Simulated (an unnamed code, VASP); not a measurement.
## Hf in VASP and in the unnamed code

```xyz
3
Lattice="4.9623 0.0000 0.0000 -2.4812 4.2975 0.0000 0.0000 0.0000 3.0862" Properties=species:S:1:pos:R:3 pbc="T T T"
Hf    2.4812    1.4325    1.5431
Hf    0.0000    2.8650    1.5431
Hf    0.0000    0.0000    0.0000
```

Alike in both runs: task relaxation of cell and atoms; functional PBE; k mesh 6 × 6 × 6; occupations gaussian, width 0.05 eV; no spin polarisation.

|  | VASP | unnamed code |
| --- | --- | --- |
| version | VASP 6.6.1 | unnamed code |
| potentials or method | VASP PAW PBE potentials, release 64 (Hf_pv) | scalar-relativistic, plane waves, PAW |
| plane-wave cutoff (eV) | 600 | 420 |
| valence electrons in the cell | 30 | 78 |

VASP gave:

```
gap on the k mesh at the Fermi level, each at its own relaxed structure (eV)  : none
relaxed volume (Å³/atom)                                                      : 22.25
relaxed length of the cell vector where the two differ most in proportion (Å) : 3.107
```

Question: Which values does the unnamed code return?

Answer: gap on the k mesh at the Fermi level, each at its own relaxed structure (eV): none; relaxed volume (Å³/atom): 22.35; relaxed length of the cell vector where the two differ most in proportion (Å): 3.113.

A gap of «none» marks a metal or a gap that the smearing closes. VASP's potentials hold 30 valence electrons a cell and the unnamed code's 78, so a difference there can come from the potentials and not from the codes.

Spin-orbit coupling is off throughout.

How long it took:

- unnamed code: 19 s of wall time on 1 thread of an Arm Neoverse V2, started by `dft run input.yaml --threads 1 --pin off --max-ram 2560MiB --backend cpu --events-out ev --progress --plain --runs-dir out`.

Each run was timed once on a host shared with other jobs, which can slow it. The unnamed code's time covers its whole relaxation, of 4 steps. The unnamed code was a development build.
